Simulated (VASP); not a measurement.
Write the native input for VASP 6.6.1 that does the following.

- Task: single point
- Functional: PBE
- Potentials or basis: VASP PAW PBE potentials, release 64 (Na_pv, Be, Sb)
- Cutoff: 600 eV
- k mesh: 3 × 3 × 3
- Occupations: gaussian, width 0.1 eV
- Spin: no spin polarisation
- Dipole correction: no
- Further INCAR settings: ALGO = Normal; EDIFF = 1e-06; NBANDS = 30

The structure of Na4Be3Sb lies in POSCAR:

```
Na4Be3Sb
1.0
    3.5591855500      2.0548967400      2.8568067900
   -3.5591855500      2.0548967400      2.8568067900
    0.0000000000     -4.1097934800      2.8568067900
Na Be Sb
4 3 1
Direct
    0.8571904900      0.8571904900      0.8571904900
    0.1490877900      0.3439074500      0.6434510900
    0.6434510900      0.1490877900      0.3439074500
    0.3439074500      0.6434510900      0.1490877900
    0.8422923700      0.6575642800      0.3509160600
    0.3509160600      0.8422923700      0.6575642800
    0.6575642800      0.3509160600      0.8422923700
    0.1555895200      0.1555895200      0.1555895200
```

The cell was generated, and may not be a known phase.

The input as run:

INCAR

```
SYSTEM = Na4Be3Sb
PREC = Accurate
ENCUT = 600
EDIFF = 1E-6
ISMEAR = 0
SIGMA = 0.1
LREAL = .FALSE.
LASPH = .TRUE.
NELM = 120
ALGO = Normal
ISIF = 2
LWAVE = .FALSE.
LCHARG = .FALSE.
GGA = PE
NBANDS = 30
GGA_COMPAT = .FALSE.
```

KPOINTS

```
Automatic mesh
0
G
  3 3 3
  0 0 0
```

Potentials or basis: VASP PAW PBE potentials, release 64 (Na_pv, Be, Sb).

The run is started by

```console
$ cat potpaw_PBE.64/Na_pv/POTCAR potpaw_PBE.64/Be/POTCAR potpaw_PBE.64/Sb/POTCAR > POTCAR
$ mpirun -np 1 vasp_std > vasp.out
```

It gave:

- Pressure: 18.4 GPa
- Largest force: 1.968 eV/Å
- Band gap on the k mesh: zero (an odd number of electrons rules out a gap without spin polarisation)

Caveat: the k points lie up to 0.42 Å⁻¹ apart, too coarse for converged energies and pressures of a metal; spin-orbit coupling is left out, which moves the levels of the heavy elements; forces of over 1 eV/Å act on the atoms, so gaps and moduli don't describe the material at rest.

Wall time 37 s on 1 thread of Intel Xeon 8481C, with other jobs on the host, peak memory 0.25 GiB.
